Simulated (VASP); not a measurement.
# WS2 in VASP: single point with PBEsol

Aim: the single point of WS2 with PBEsol.

Program: VASP 6.6.1. These are calculated values, not measurements. Logs are shortened: lines on timing, memory, paths and dates and some standing lists are left out, and cuts for length are marked.

## (1) The cell of the first run

The cell holds a slab with vacuum, 3 atoms: a = 3.176 Å, b = 3.176 Å, c = 24.940 Å, α = 90.00°, β = 90.00°, γ = 120.00°.

## (2) Single point, PBEsol

The input, INCAR:

```
PREC     = Accurate       # precision mode
ENCUT    = 400            # plane-wave cutoff, eV
EDIFF    = 1E-6           # SCF threshold, eV
ISMEAR   = 0              # smearing method
SIGMA    = 0.04           # smearing width, eV
LREAL    = False          # projectors in reciprocal space
LASPH    = True           # aspherical terms in the spheres
NELM     = 120            # most SCF steps
ALGO     = Normal         # electronic algorithm
ISIF     = 2              # what is computed and relaxed
LWAVE    = False          # write WAVECAR
LCHARG   = False          # write CHGCAR
LDIPOL   = True         
IDIPOL   = 3            
DIPOL    = 0.5 0.5 0.367
GGA      = PS             # functional
NBANDS   = 20             # bands
GGA_COMPAT= False        
NELMDL   = -8
```

The input, KPOINTS:

```
Automatic mesh
0
Gamma
  12 12 1
```

The input, POSCAR:

```
WS2
1.0
    3.1763156422      0.0000000000      0.0000000000
   -1.5881578211      2.7507700366      0.0000000000
    0.0000000000      0.0000000000     24.9400000000
S W
2 1
Direct
    0.6666666667      0.3333333333      0.3042525533
    0.6666666667      0.3333333333      0.4290250376
    0.3333333333      0.6666666667      0.3666356511
```

Potentials or basis: VASP PAW PBE potentials, release 64 (S, W_sv).

Started as:

```sh
> cat potpaw_PBE.64/S/POTCAR potpaw_PBE.64/W_sv/POTCAR > POTCAR
> mpirun -np 1 vasp_std > vasp.out
```

OUTCAR:

```text
PREC = Accurate
   ENCUT = 400
   EDIFF = 1E-6
   ISMEAR = 0
   LREAL = False
   LASPH = True
   NELM = 120
   ISIF = 2
   GGA = PS
   NELMDL = -8

 ion  position               nearest neighbor table
   1  0.667  0.333  0.304-   3 2.40   3 2.40   3 2.40
   2  0.667  0.333  0.429-   3 2.41   3 2.41   3 2.41
   3  0.333  0.667  0.367-   1 2.40   1 2.40   1 2.40   2 2.41   2 2.41   2 2.41

  LATTYP: Found a hexagonal cell.
 ALAT       =     3.1763156422
 C/A-ratio  =     7.8518644900

  Lattice vectors:

 A1 = (   3.1763156422,   0.0000000000,   0.0000000000)
 A2 = (  -1.5881578211,   2.7507700366,   0.0000000000)
 A3 = (   0.0000000000,   0.0000000000,  24.9400000000)

Analysis of symmetry for initial positions (statically):
=====================================================================
 Subroutine PRICEL returns:
 Original cell was already a primitive cell.

 Routine SETGRP: Setting up the symmetry group for a
 hexagonal supercell.

 Subroutine GETGRP returns: Found 12 space group operations
 (whereof  6 operations were pure point group operations)
 out of a pool of 24 trial point group operations.

The static configuration has the point symmetry C_3v.
 The point group associated with its full space group is D_3h.

Analysis of symmetry for dynamics (positions and initial velocities):
=====================================================================
 Subroutine PRICEL returns:
 Original cell was already a primitive cell.

 Routine SETGRP: Setting up the symmetry group for a
 hexagonal supercell.

 Subroutine GETGRP returns: Found 12 space group operations
 (whereof  6 operations were pure point group operations)
 out of a pool of 24 trial point group operations.

The dynamic configuration has the point symmetry C_3v.
 The point group associated with its full space group is D_3h.

 Subroutine INISYM returns: Found 12 space group operations
 (whereof  6 operations are pure point group operations),
 and found     1 'primitive' translations

----------------------------------------------------------------------------------------

                                     Primitive cell

  volume of cell :     217.9086

  direct lattice vectors                    reciprocal lattice vectors
     3.176315642  0.000000000  0.000000000     0.314830172  0.181767285  0.000000000
    -1.588157821  2.750770037  0.000000000     0.000000000  0.363534569  0.000000000
     0.000000000  0.000000000 24.940000000     0.000000000  0.000000000  0.040096231

  length of vectors
     3.176315642  3.176315642 24.940000000     0.363534569  0.363534569  0.040096231

  position of ions in fractional coordinates (direct lattice)
     0.666666667  0.333333333  0.304252553
     0.666666667  0.333333333  0.429025038
     0.333333333  0.666666667  0.366635651

  ion indices of the primitive-cell ions
   primitive index   ion index
                 1           1
                 2           2
                 3           3

----------------------------------------------------------------------------------------

 KPOINTS: Automatic mesh

Automatic generation of k-mesh.
 Grid dimensions read from file:
 generate k-points for:   12   12    1

 Generating k-lattice:

  Cartesian coordinates                     Fractional coordinates (reciprocal lattice)
     0.026235848  0.015147274  0.000000000     0.083333333  0.000000000  0.000000000
     0.000000000  0.030294547  0.000000000     0.000000000  0.083333333  0.000000000
     0.000000000  0.000000000  0.040096231     0.000000000  0.000000000  1.000000000

  Length of vectors
     0.030294547  0.030294547  0.040096231

  Shift w.r.t. Gamma in fractional coordinates (k-lattice)
     0.000000000  0.000000000  0.000000000

 Subroutine IBZKPT returns following result:
 ===========================================

 Found     19 irreducible k-points:

 Following reciprocal coordinates:
            Coordinates               Weight
  0.000000  0.000000  0.000000      1.000000
  0.083333 -0.000000  0.000000      6.000000
  0.166667 -0.000000  0.000000      6.000000
  0.250000  0.000000  0.000000      6.000000
  0.333333 -0.000000  0.000000      6.000000
  0.416667 -0.000000  0.000000      6.000000
[... 11 lines left out ...]
  0.333333  0.250000  0.000000     12.000000
  0.333333  0.333333  0.000000      2.000000
   k-points           NKPTS =     19   k-points in BZ     NKDIM =     19   number of bands    NBANDS=     20
   number of dos      NEDOS =    301   number of ions     NIONS =      3
   total plane-waves  NPLWV =  96768
   dimension x,y,z NGX =    24 NGY =   24 NGZ =  168
   dimension x,y,z NGXF=    48 NGYF=   48 NGZF=  336
   ions per type =               2   1
   NGX,Y,Z   is equivalent  to a cutoff of  12.56, 12.56, 11.20 a.u.
   NGXF,Y,Z  is equivalent  to a cutoff of  25.12, 25.12, 22.40 a.u.
 SYSTEM =  unknown system
   PREC   = accura    normal or accurate (medium, high low for compatibility)
   ISTART =      0    job   : 0-new  1-cont  2-samecut
   ICHARG =      2    charge: 1-file 2-atom 10-const
   ISPIN  =      1    spin polarized calculation?
   LNONCOLLINEAR =      F non collinear calculations
   LSORBIT =      F    spin-orbit coupling
   LASPH  =      T    aspherical Exc in radial PAW
   ENCUT  =  400.0 eV  29.40 Ry    5.42 a.u.   5.18  5.18 40.67*2*pi/ulx,y,z
   NELM   =    120;   NELMIN=  2; NELMDL= -8     # of ELM steps
   EDIFF  = 0.1E-05   stopping-criterion for ELM
   LREAL  =      F    real-space projection
   EDIFFG = 0.1E-04   stopping-criterion for IOM
   NSW    =      0    number of steps for IOM
   IBRION =     -1    ionic relax: 0-MD 1-quasi-New 2-CG
   NFREE  =      0    steps in history (QN), initial steepest desc. (CG)
   ISIF   =      2    stress and relaxation
   ISYM   =      2    0-nonsym 1-usesym 2-fastsym
   POTIM  = 0.5000    time-step for ionic-motion
   TEBEG  =    0.0;   TEEND  =   0.0 temperature during run
   PSTRESS=    0.0 pullay stress
   NELECT =      26.0000    total number of electrons
   NUPDOWN=      -1.0000    fix difference up-down
   EMIN   =  10.00;   EMAX   =-10.00  energy-range for DOS
   EFERMI =   0.00;   METHOD = LEGACY
   ISMEAR =     0;   SIGMA  =   0.04  broadening in eV -4-tet -1-fermi 0-gaus
   EFERMI_NEDOS =   21; number of points for ismear=-14 and -15
   IALGO  =     38    algorithm
   IMIX   =      4    mixing-type and parameters
     AMIX     =   0.40;   BMIX     =  1.00
     AMIX_MAG =   1.60;   BMIX_MAG =  1.00
  volume/ion in A,a.u.               =      72.64       490.17
  Fermi-wavevector in a.u.,A,eV,Ry     =   0.805949  1.523024  8.837726  0.649555
  Thomas-Fermi vector in A             =   1.914290
   LORBIT       =      0    0 simple, 1 ext, 2 COOP (PROOUT), +10 PAW based schemes
   GGA     = PS    functional components
   LHFCALC =     F    Hartree Fock is set to
   AEXX    =    0.0000 exact exchange contribution
   IVDW    =     0    specifies the selected vdW correction
   LEPSILON=     F    determine dielectric tensor
   LRPA    =     F    only Hartree local field effects (RPA)
 non-spin polarized calculation
 Gauss-broadening in eV      SIGMA  =   0.04
  energy-cutoff  :      400.00
  volume of cell :      217.91
 maximum number of plane-waves:      3991
 NGX is ok and might be reduce to    24
   NGX = 11   NGY = 11   NGZ = 81

 number of electron      25.9999998 magnetization

 dipolmoment           0.000000      0.000000     -0.001069 electrons x Angstroem

 Free energy of the ion-electron system (eV)
  ---------------------------------------------------
  ext. energy  EPLUGINS =         0.00000000
  ---------------------------------------------------
  free energy    TOTEN  =       -25.23914764 eV

  energy without entropy =      -25.23914764  energy(sigma->0) =      -25.23914764

 E-fermi :  -2.5293     XC(G=0):  -3.1173

 val. band max:       -2.7010710367   @ k =   0.3333   0.3333   0.0000
 cond. band min:      -0.8979961089   @ k =   0.3333   0.3333   0.0000
 fundamental gap:      1.8030749278
 Fermi energy:        -2.5292914993

 k-point     1 :       0.0000    0.0000    0.0000
  band No.  band energies     occupation
      1     -76.6345      2.00000
      2     -40.8877      2.00000
      3     -40.7287      2.00000
      4     -40.7287      2.00000
      5     -17.4938      2.00000
      6     -15.7875      2.00000
[... 12 lines left out ...]
     19       2.7741      0.00000
     20       2.9232      0.00000

 k-point     2 :       0.0833   -0.0000    0.0000
  band No.  band energies     occupation
      1     -76.6333      2.00000
      2     -40.8835      2.00000
      3     -40.7524      2.00000
      4     -40.7342      2.00000
      5     -17.3769      2.00000
      6     -15.7460      2.00000
[... 12 lines left out ...]
     19       2.9126      0.00000
     20       3.2060      0.00000

 k-point     3 :       0.1667   -0.0000    0.0000
  band No.  band energies     occupation
      1     -76.6301      2.00000
      2     -40.8718      2.00000
      3     -40.8165      2.00000
      4     -40.7492      2.00000
      5     -17.0441      2.00000
      6     -15.6278      2.00000
[... 12 lines left out ...]
     19       3.3141      0.00000
     20       3.7464      0.00000

 k-point     4 :       0.2500    0.0000    0.0000
  band No.  band energies     occupation
      1     -76.6258      2.00000
      2     -40.9030      2.00000
      3     -40.8559      2.00000
      4     -40.7695      2.00000
      5     -16.5496      2.00000
      6     -15.4543      2.00000
[... 12 lines left out ...]
     19       3.9354      0.00000
     20       4.3948      0.00000

 k-point     5 :       0.3333   -0.0000    0.0000
  band No.  band energies     occupation
      1     -76.6214      2.00000
      2     -40.9882      2.00000
      3     -40.8399      2.00000
      4     -40.7898      2.00000
      5     -15.9898      2.00000
      6     -15.2635      2.00000
[... 12 lines left out ...]
     19       4.5961      0.00000
     20       4.7036      0.00000

 k-point     6 :       0.4167   -0.0000    0.0000
  band No.  band energies     occupation
      1     -76.6182      2.00000
      2     -41.0498      2.00000
      3     -40.8281      2.00000
      4     -40.8046      2.00000
      5     -15.5170      2.00000
      6     -15.1100      2.00000
[... 12 lines left out ...]
     19       4.8650      0.00000
     20       5.0244      0.00000

 k-point     7 :       0.5000    0.0000    0.0000
  band No.  band energies     occupation
      1     -76.6171      2.00000
      2     -41.0722      2.00000
      3     -40.8238      2.00000
      4     -40.8100      2.00000
      5     -15.3246      2.00000
      6     -15.0504      2.00000
[... 12 lines left out ...]
     19       4.9639      0.00000
     20       5.2728      0.00000
[... 162 lines left out ...]
 k-point    15 :       0.3333    0.1667    0.0000
  band No.  band energies     occupation
      1     -76.6171      2.00000
      2     -41.0294      2.00000
      3     -40.8544      2.00000
      4     -40.8238      2.00000
      5     -15.3481      2.00000
      6     -15.0300      2.00000
[... 12 lines left out ...]
     19       5.6083      0.00000
     20       5.8259      0.00000

 k-point    16 :       0.4167    0.1667    0.0000
  band No.  band energies     occupation
      1     -76.6161      2.00000
      2     -41.0443      2.00000
      3     -40.8638      2.00000
      4     -40.8201      2.00000
      5     -15.1788      2.00000
      6     -14.9721      2.00000
[... 12 lines left out ...]
     19       5.9787      0.00000
     20       6.5626      0.00000

 k-point    17 :       0.2500    0.2500    0.0000
  band No.  band energies     occupation
      1     -76.6171      2.00000
      2     -41.0091      2.00000
      3     -40.8752      2.00000
      4     -40.8238      2.00000
      5     -15.3557      2.00000
      6     -15.0232      2.00000
[... 12 lines left out ...]
     19       5.3839      0.00000
     20       5.8437      0.00000

 k-point    18 :       0.3333    0.2500    0.0000
  band No.  band energies     occupation
      1     -76.6155      2.00000
      2     -41.0133      2.00000
      3     -40.9098      2.00000
      4     -40.8180      2.00000
      5     -15.0945      2.00000
      6     -14.9241      2.00000
[... 12 lines left out ...]
     19       5.0855      0.00000
     20       6.4712      0.00000

 k-point    19 :       0.3333    0.3333    0.0000
  band No.  band energies     occupation
      1     -76.6149      2.00000
      2     -40.9864      2.00000
      3     -40.9511      2.00000
      4     -40.8158      2.00000
      5     -14.9995      2.00000
      6     -14.8817      2.00000
[... 12 lines left out ...]
     19       4.4052      0.00000
     20       6.6688      0.00000

------------------------ aborting loop because EDIFF is reached ----------------------------------------

 vacuum level on the upper side and lower side of the slab       (xc-potential included)        -0.018         0.004

  FORCE on cell =-STRESS in cart. coord.  units (eV):
  Direction    XX          YY          ZZ          XY          YZ          ZX
  --------------------------------------------------------------------------------------
  -------------------------------------------------------------------------------------
  Total       -0.9144935     -0.9144935      0.0345067      0.0000000      0.0000000      0.0000000
  in kB       -6.7238316     -6.7238316      0.2537113      0.0000000      0.0000000      0.0000000
  external PRESSURE =      -4.3979840 kB  Pullay stress =       0.0000000 kB

 VOLUME and BASIS-vectors are now :
 -----------------------------------------------------------------------------
  energy-cutoff  :      400.00
  volume of cell :      217.91
      direct lattice vectors                 reciprocal lattice vectors
     3.176315642  0.000000000  0.000000000     0.314830172  0.181767285  0.000000000
    -1.588157821  2.750770037  0.000000000     0.000000000  0.363534569  0.000000000
     0.000000000  0.000000000 24.940000000     0.000000000  0.000000000  0.040096231

 POSITION                                       TOTAL-FORCE (eV/Angst)
 -----------------------------------------------------------------------------------
      1.58816      0.91692      7.58806         0.000000      0.000000     -0.019262
      1.58816      0.91692     10.69988         0.000000     -0.000000      0.019262
     -0.00000      1.83385      9.14389        -0.000000      0.000000      0.000000
 -----------------------------------------------------------------------------------
    total drift:                                0.000000      0.000000     -0.158028

  FREE ENERGIE OF THE ION-ELECTRON SYSTEM (eV)
  ---------------------------------------------------
  free  energy   TOTEN  =       -25.2391476393 eV

  energy  without entropy=      -25.2391476393  energy(sigma->0) =      -25.23914764

 vacuum level on the upper side and lower side of the slab         3.030         3.052
```

Run time: 97 s. Hardware: 1 thread of Intel Xeon (Emerald Rapids), shared host; peak memory 0.31 GiB.

What came out:

```yaml
Free_energy: -25.2391 eV
Largest_force: 0.019 eV/Å
Band_gap_on_the_k_mesh: 1.80 eV
```

Forces on the atoms (eV/Å):
```
S    0.000  0.000 -0.019
S    0.000  0.000  0.019
W    0.000  0.000  0.000
```

Caveat: the PAW data sets were made with another functional, which shifts forces and pressure a little; spin-orbit coupling is left out, which moves the levels of the heavy elements.
